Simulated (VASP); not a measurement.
# SiC in VASP: single point with PBEsol+D3(BJ)

Aim: the single point of SiC with PBEsol+D3(BJ).

Program: VASP 6.6.1. These are calculated values, not measurements. Logs are shortened: lines on timing, memory, paths and dates and some standing lists are left out, and cuts for length are marked.

## 1. The cell of the first run

The cell holds a slab with vacuum, 8 atoms: a = 6.064 Å, b = 6.064 Å, c = 21.820 Å, α = 90.00°, β = 90.00°, γ = 120.00°.

## 2. Single point, PBEsol+D3(BJ)

File INCAR:

```
  ALGO = Normal
  DIPOL = 0.5 0.5 0.660
  EDIFF = 1E-6
  ENCUT = 520
  GGA = PS
  GGA_COMPAT = False
  IDIPOL = 3
  ISIF = 2
  ISMEAR = 0
  IVDW = 12
  LASPH = True
  LCHARG = True
  LDIPOL = True
  LELF = True
  LREAL = False
  LVACPOTAV = True
  LVHAR = True
  LWAVE = False
  NBANDS = 26
  NELM = 120
  NELMDL = -8
  PREC = Accurate
  SIGMA = 0.04
```

File KPOINTS:

```
k-points
0
Gamma
  6 6 1
```

File POSCAR:

```
SiC
1.0
    0.0000000000      6.0642569418      0.0000000000
   -5.2518005667     -3.0321284709      0.0000000000
    0.0000000000      0.0000000000     21.8200000000
Si C
4 4
Direct
    0.1666666667      0.3333333333      0.6594441622
    0.1637822601      0.8318109001      0.6593871277
    0.6651831344      0.3332830163      0.6609605747
    0.6651526937      0.8347178857      0.6593753130
    0.3318317347      0.1647633422      0.6617381287
    0.3318703908      0.6666130254      0.6591413188
    0.8337026830      0.1684589425      0.6617294629
    0.8300329002      0.6666324979      0.6616224026
```

Potentials or basis: VASP PAW PBE potentials, release 64 (Si, C).

Started as:

```sh
> cat potpaw_PBE.64/Si/POTCAR potpaw_PBE.64/C/POTCAR > POTCAR
> mpirun -np 1 vasp_std > vasp.out
```

OUTCAR:

```text
EDIFF = 1E-6
   ENCUT = 520
   GGA = PS
   ISIF = 2
   ISMEAR = 0
   IVDW = 12
   LASPH = True
   LREAL = False
   NELM = 120
   NELMDL = -8
   PREC = Accurate
 IVDW          = 12

 ion  position               nearest neighbor table
   1  0.167  0.333  0.659-   7 1.75   6 1.75   5 1.75   3 3.02   2 3.03   4 3.03   4 3.03   2 3.03
                             3 3.04
   2  0.164  0.832  0.659-   5 1.75   6 1.75   8 1.75   3 3.02   4 3.03   1 3.03   1 3.03   4 3.03
                             3 3.04
   3  0.665  0.333  0.661-   7 1.75   8 1.75   5 1.75   1 3.02   4 3.02   2 3.02   2 3.04   4 3.04
                             1 3.04
   4  0.665  0.835  0.659-   8 1.75   6 1.75   7 1.75   3 3.02   2 3.03   1 3.03   1 3.03   2 3.03
                             3 3.04
   5  0.332  0.165  0.662-   2 1.75   3 1.75   1 1.75
   6  0.332  0.667  0.659-   1 1.75   4 1.75   2 1.75
   7  0.834  0.168  0.662-   1 1.75   3 1.75   4 1.75
   8  0.830  0.667  0.662-   4 1.75   3 1.75   2 1.75

  LATTYP: Found a hexagonal cell.
 ALAT       =     6.0642569418
 C/A-ratio  =     3.5981325015

  Lattice vectors:

 A1 = (   0.0000000000,   6.0642569418,   0.0000000000)
 A2 = (  -5.2518005667,  -3.0321284709,   0.0000000000)
 A3 = (   0.0000000000,   0.0000000000,  21.8200000000)

Analysis of symmetry for initial positions (statically):
=====================================================================
 Subroutine PRICEL returns:
 Original cell was already a primitive cell.

 Routine SETGRP: Setting up the symmetry group for a
 hexagonal supercell.

 Subroutine GETGRP returns: Found  1 space group operations
 (whereof  1 operations were pure point group operations)
 out of a pool of 24 trial point group operations.

The static configuration has the point symmetry C_1 .

Analysis of symmetry for dynamics (positions and initial velocities):
=====================================================================
 Subroutine PRICEL returns:
 Original cell was already a primitive cell.

 Routine SETGRP: Setting up the symmetry group for a
 hexagonal supercell.

 Subroutine GETGRP returns: Found  1 space group operations
 (whereof  1 operations were pure point group operations)
 out of a pool of 24 trial point group operations.

The dynamic configuration has the point symmetry C_1 .

 Subroutine INISYM returns: Found  1 space group operations
 (whereof  1 operations are pure point group operations),
 and found     1 'primitive' translations

----------------------------------------------------------------------------------------

                                     Primitive cell

  volume of cell :     694.9292

  direct lattice vectors                    reciprocal lattice vectors
     0.000000000  6.064256942  0.000000000    -0.095205443  0.164900665  0.000000000
    -5.251800567 -3.032128471  0.000000000    -0.190410886  0.000000000  0.000000000
     0.000000000  0.000000000 21.820000000     0.000000000  0.000000000  0.045829514

  length of vectors
     6.064256942  6.064256942 21.820000000     0.190410886  0.190410886  0.045829514

  position of ions in fractional coordinates (direct lattice)
     0.166666667  0.333333333  0.659444162
     0.163782260  0.831810900  0.659387128
     0.665183134  0.333283016  0.660960575
     0.665152694  0.834717886  0.659375313
     0.331831735  0.164763342  0.661738129
     0.331870391  0.666613025  0.659141319
     0.833702683  0.168458943  0.661729463
     0.830032900  0.666632498  0.661622403

  ion indices of the primitive-cell ions
   primitive index   ion index
                 1           1
                 2           2
                 3           3
                 4           4
                 5           5
                 6           6
                 7           7
                 8           8

----------------------------------------------------------------------------------------

 KPOINTS: k-points

Automatic generation of k-mesh.
 Grid dimensions read from file:
 generate k-points for:    6    6    1

 Generating k-lattice:

  Cartesian coordinates                     Fractional coordinates (reciprocal lattice)
    -0.015867574  0.027483444  0.000000000     0.166666667  0.000000000  0.000000000
    -0.031735148  0.000000000  0.000000000     0.000000000  0.166666667  0.000000000
     0.000000000  0.000000000  0.045829514     0.000000000  0.000000000  1.000000000

  Length of vectors
     0.031735148  0.031735148  0.045829514

  Shift w.r.t. Gamma in fractional coordinates (k-lattice)
     0.000000000  0.000000000  0.000000000

 Subroutine IBZKPT returns following result:
 ===========================================

 Found     20 irreducible k-points:

 Following reciprocal coordinates:
            Coordinates               Weight
  0.000000  0.000000  0.000000      1.000000
  0.166667 -0.000000  0.000000      2.000000
  0.000000  0.166667  0.000000      2.000000
 -0.166667  0.166667  0.000000      2.000000
  0.333333  0.000000  0.000000      2.000000
  0.000000  0.333333  0.000000      2.000000
[... 12 lines left out ...]
  0.500000 -0.166667  0.000000      2.000000
  0.333333  0.333333  0.000000      2.000000
   k-points           NKPTS =     20   k-points in BZ     NKDIM =     20   number of bands    NBANDS=     26
   number of dos      NEDOS =    301   number of ions     NIONS =      8
   total plane-waves  NPLWV = 373248
   dimension x,y,z NGX =    48 NGY =   48 NGZ =  162
   dimension x,y,z NGXF=    96 NGYF=   96 NGZF=  324
   ions per type =               4   4
   NGX,Y,Z   is equivalent  to a cutoff of  13.16, 13.16, 12.34 a.u.
   NGXF,Y,Z  is equivalent  to a cutoff of  26.32, 26.32, 24.69 a.u.
 SYSTEM =  unknown system
   PREC   = accura    normal or accurate (medium, high low for compatibility)
   ISTART =      0    job   : 0-new  1-cont  2-samecut
   ICHARG =      2    charge: 1-file 2-atom 10-const
   ISPIN  =      1    spin polarized calculation?
   LNONCOLLINEAR =      F non collinear calculations
   LSORBIT =      F    spin-orbit coupling
   LASPH  =      T    aspherical Exc in radial PAW
   ENCUT  =  520.0 eV  38.22 Ry    6.18 a.u.  11.28 11.28 40.57*2*pi/ulx,y,z
   NELM   =    120;   NELMIN=  2; NELMDL= -8     # of ELM steps
   EDIFF  = 0.1E-05   stopping-criterion for ELM
   LREAL  =      F    real-space projection
   EDIFFG = 0.1E-04   stopping-criterion for IOM
   NSW    =      0    number of steps for IOM
   IBRION =     -1    ionic relax: 0-MD 1-quasi-New 2-CG
   NFREE  =      0    steps in history (QN), initial steepest desc. (CG)
   ISIF   =      2    stress and relaxation
   ISYM   =      2    0-nonsym 1-usesym 2-fastsym
   POTIM  = 0.5000    time-step for ionic-motion
   TEBEG  =    0.0;   TEEND  =   0.0 temperature during run
   PSTRESS=    0.0 pullay stress
   NELECT =      32.0000    total number of electrons
   NUPDOWN=      -1.0000    fix difference up-down
   EMIN   =  10.00;   EMAX   =-10.00  energy-range for DOS
   EFERMI =   0.00;   METHOD = LEGACY
   ISMEAR =     0;   SIGMA  =   0.04  broadening in eV -4-tet -1-fermi 0-gaus
   EFERMI_NEDOS =   21; number of points for ismear=-14 and -15
   IALGO  =     38    algorithm
   IMIX   =      4    mixing-type and parameters
     AMIX     =   0.40;   BMIX     =  1.00
     AMIX_MAG =   1.60;   BMIX_MAG =  1.00
  volume/ion in A,a.u.               =      86.87       586.20
  Fermi-wavevector in a.u.,A,eV,Ry     =   0.586784  1.108860  4.684690  0.344315
  Thomas-Fermi vector in A             =   1.633401
   LORBIT       =      0    0 simple, 1 ext, 2 COOP (PROOUT), +10 PAW based schemes
   GGA     = PS    functional components
   LHFCALC =     F    Hartree Fock is set to
   AEXX    =    0.0000 exact exchange contribution
   IVDW    =    12    specifies the selected vdW correction
   LEPSILON=     F    determine dielectric tensor
   LRPA    =     F    only Hartree local field effects (RPA)
 non-spin polarized calculation
 Gauss-broadening in eV      SIGMA  =   0.04
  energy-cutoff  :      520.00
  volume of cell :      694.93
 maximum number of plane-waves:     18765
 NGX is ok and might be reduce to    48
   NGX = 23   NGY = 23   NGZ = 81

 dipolmoment           0.000000      0.000000     -0.000002 electrons x Angstroem

 number of electron      31.9999997 magnetization

 dipolmoment           0.000000      0.000000      0.026711 electrons x Angstroem

 Free energy of the ion-electron system (eV)
  ---------------------------------------------------
  ext. energy  EPLUGINS =         0.00000000
  ---------------------------------------------------
  free energy    TOTEN  =       -58.61621439 eV

  energy without entropy =      -58.61621439  energy(sigma->0) =      -58.61621439

 E-fermi :  -3.3147     XC(G=0):  -2.0078

 val. band max:       -3.5344230800   @ k =   0.3333   0.3333   0.0000
 cond. band min:      -0.9202502162   @ k =   0.0000   0.0000   0.0000
 fundamental gap:      2.6141728638
 Fermi energy:        -3.3146631492

 k-point     1 :       0.0000    0.0000    0.0000
  band No.  band energies     occupation
      1     -17.4332      2.00000
      2     -14.2854      2.00000
      3     -14.2784      2.00000
      4     -14.2782      2.00000
      5     -11.5198      2.00000
      6     -11.5196      2.00000
[... 18 lines left out ...]
     25       1.6193      0.00000
     26       2.3726      0.00000

 k-point     2 :       0.1667   -0.0000    0.0000
  band No.  band energies     occupation
      1     -17.3132      2.00000
      2     -14.7642      2.00000
      3     -14.3602      2.00000
      4     -14.3505      2.00000
      5     -11.2653      2.00000
      6     -11.2531      2.00000
[... 18 lines left out ...]
     25       1.7721      0.00000
[... 492 lines left out ...]
     25       2.7264      0.00000
     26       2.9912      0.00000

 k-point    20 :       0.3333    0.3333    0.0000
  band No.  band energies     occupation
      1     -16.0430      2.00000
      2     -16.0383      2.00000
      3     -16.0369      2.00000
      4     -13.6522      2.00000
      5     -10.7429      2.00000
      6      -9.3753      2.00000
[... 18 lines left out ...]
     25       3.2107      0.00000
     26       3.2211      0.00000

------------------------ aborting loop because EDIFF is reached ----------------------------------------

 Edisp (eV)   -0.67107

 E8    (eV) :    -0.4125

  FORCE on cell =-STRESS in cart. coord.  units (eV):
  Direction    XX          YY          ZZ          XY          YZ          ZX
  --------------------------------------------------------------------------------------
  -------------------------------------------------------------------------------------
  Total       8.50918     8.51149    -0.04684     0.00091    -0.00018     0.00008
  in kB      19.61814    19.62346    -0.10798     0.00209    -0.00042     0.00019
  external pressure =       13.04 kB  Pullay stress =        0.00 kB

 VOLUME and BASIS-vectors are now :
 -----------------------------------------------------------------------------
  energy-cutoff  :      520.00
  volume of cell :      694.93
      direct lattice vectors                 reciprocal lattice vectors
     0.000000000  6.064256942  0.000000000    -0.095205443  0.164900665  0.000000000
    -5.251800567 -3.032128471  0.000000000    -0.190410886  0.000000000  0.000000000
     0.000000000  0.000000000 21.820000000     0.000000000  0.000000000  0.045829514

 POSITION                                       TOTAL-FORCE (eV/Angst)
 -----------------------------------------------------------------------------------
     -1.75060      0.00000     14.38907         0.030033      0.038432      0.179263
     -4.36850     -1.52894     14.38783         0.019910     -0.046174      0.184213
     -1.75034      3.02328     14.42216        -0.000246     -0.000334      0.033947
     -4.38377      1.50268     14.38757        -0.049570      0.006645      0.185838
     -0.86530      1.51273     14.43913        -0.120596     -0.079437     -0.153294
     -3.50092     -0.00871     14.38246        -0.000848     -0.000840     -0.124403
     -0.88471      4.54500     14.43894         0.131577     -0.063043     -0.153531
     -3.50102      3.01222     14.43660        -0.010260      0.144752     -0.152033
 -----------------------------------------------------------------------------------
    total drift:                                0.000029     -0.000441     -0.000100

  FREE ENERGIE OF THE ION-ELECTRON SYSTEM (eV)
  ---------------------------------------------------
  free  energy   TOTEN  =       -59.2872837134 eV

  energy  without entropy=      -59.2872837134  energy(sigma->0) =      -59.28728371

 vacuum level on the upper side and lower side of the slab         1.631         1.479
```

It took 13 min on 1 thread of Oxide Virtual Turin-like, shared host; peak memory 0.88 GiB.

What came out:

```
Free energy                : -59.2873 eV
Largest force              : 0.212 eV/Å
Band gap on the k mesh     : 2.61 eV
Dispersion energy per atom : -0.084 eV
```

Forces on the atoms (eV/Å):
```
Si   0.030  0.038  0.179
Si   0.020 -0.046  0.184
Si   0.000  0.000  0.034
Si  -0.050  0.007  0.186
C   -0.121 -0.079 -0.153
C   -0.001 -0.001 -0.124
C    0.132 -0.063 -0.154
C   -0.010  0.145 -0.152
```

Caveat: the PAW data sets were made with another functional, which shifts forces and pressure a little.
